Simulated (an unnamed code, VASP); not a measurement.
# One calculation of Cs2AgBiBr6, two programs

File INCAR:

```
PREC = Accurate ; ENCUT = 520
EDIFF = 1E-6 ; ISMEAR = -1
SIGMA = 0.05 ; LREAL = False
LASPH = True ; NELM = 150
ALGO = Normal ; ISIF = 2
LWAVE = False ; LCHARG = False
LMAXMIX = 4 ; LDAU = True
LDAUTYPE = 2 ; LDAUL = -1 -1 2 -1
LDAUU = 0 0 3 0 ; LDAUJ = 0 0 0 0
LDAUPRINT = 1 ; NBANDS = 54
```

File KPOINTS:

```
Automatic mesh
0
Gamma
  4 4 4
```

File POSCAR:

```
Cs2AgBiBr6
1.0
    0.0000000000      5.6161000000      5.6161000000
    5.6161000000      0.0000000000      5.6161000000
    5.6161000000      5.6161000000      0.0000000000
Bi Cs Ag Br
1 2 1 6
Direct
    0.0000000000      0.0000000000      0.0000000000
    0.7500000000      0.7500000000      0.7500000000
    0.2500000000      0.2500000000      0.2500000000
    0.5000000000      0.5000000000      0.5000000000
    0.7494500000      0.7494500000      0.2505500000
    0.2505500000      0.2505500000      0.7494500000
    0.7494500000      0.2505500000      0.2505500000
    0.7494500000      0.2505500000      0.7494500000
    0.2505500000      0.7494500000      0.7494500000
    0.2505500000      0.7494500000      0.2505500000
```

input.yaml

```yaml
crystal:
  lattice:
    - [0.0, 5.6161, 5.6161]
    - [5.6161, 0.0, 5.6161]
    - [5.6161, 5.6161, 0.0]
  atoms:
    - { symbol: Bi, position: [0.0, 0.0, 0.0] }
    - { symbol: Cs, position: [0.75, 0.75, 0.75] }
    - { symbol: Cs, position: [0.25, 0.25, 0.25] }
    - { symbol: Ag, position: [0.5, 0.5, 0.5] }
    - { symbol: Br, position: [0.74945, 0.74945, 0.25055] }
    - { symbol: Br, position: [0.25055, 0.25055, 0.74945] }
    - { symbol: Br, position: [0.74945, 0.25055, 0.25055] }
    - { symbol: Br, position: [0.74945, 0.25055, 0.74945] }
    - { symbol: Br, position: [0.25055, 0.74945, 0.74945] }
    - { symbol: Br, position: [0.25055, 0.74945, 0.25055] }
hamiltonian:
  xc: lda
  pseudopotentials: { kind: paw }
  hubbard: { sites: [{ species: Ag, l: d, u_eff: 3.0 }] }
kpoints:
  mp_grid: { grid: [4, 4, 4] }
  band_path:
    path:
      - [[0.0, 0.0, 0.0], [0.5, 0.0, 0.5], [0.5, 0.25, 0.75], [0.375, 0.375, 0.75], [0.0, 0.0, 0.0], [0.5, 0.5, 0.5], [0.625, 0.25, 0.625], [0.5, 0.25, 0.75], [0.5, 0.5, 0.5], [0.375, 0.375, 0.75]]
      - [[0.625, 0.25, 0.625], [0.5, 0.0, 0.5]]
    npoints: 10
scf:
  occupations: { method: fermi_dirac, width: 0.05 }
  n_extra_bands: 25
output:
  forces: true
  stress: true
  eigenvalues: true
  fatbands: false
  write_density: true
  write_potential: true
  elf: true
  volumetric_format: npy
```

Alike in both runs: functional LDA; k mesh 4 × 4 × 4; occupations fermi-dirac, width 0.05 eV; no spin polarisation; Hubbard terms Ag d U = 3.0 eV.

```csv
,VASP,unnamed code
version,VASP 6.6.1,unnamed code
potentials or method,"VASP PAW LDA potentials, release 64 (Bi_d, Cs_sv, Ag, Br)",unnamed-code PAW
plane-wave cutoff (eV),520,420
valence electrons in the cell,86,94
task,single point,band structure
```

|  | VASP | unnamed code | unnamed code less VASP |
| --- | --- | --- | --- |
| gap on the k mesh at the Fermi level (eV) | 1.36 | 1.33 | -0.022 |
| least direct gap on the mesh (eV) | 2.53 | 2.49 | -0.038 |
| pressure (GPa) | -1.4 | -1.3 | +0.08 |
| rms of the force components (eV/Å) | 0.141 | 0.111 | -0.0303 |

LDA's correlation is that of Perdew and Zunger in VASP and of Perdew and Wang (1992) in the unnamed code. The programs project onto different local orbitals, so the same U acts differently, and such runs can settle in different states. Atom by atom the forces differ by 0.030 eV/Å (rms over components). VASP's potentials hold 86 valence electrons a cell and the unnamed code's 94, so a difference there can come from the potentials and not from the codes.

Neither program's run includes spin-orbit coupling.

Cost of the runs:

- unnamed code: 27 s of wall time on 4 threads of an Arm Neoverse V2, started by `dft run input.yaml --threads 4 --pin off --max-ram 11264MiB --backend cpu --events-out ev --progress --plain --runs-dir out`.

Each run was timed once on a host shared with other jobs, which can slow it. A run may also have computed things that aren't shown. The unnamed code was a development build.
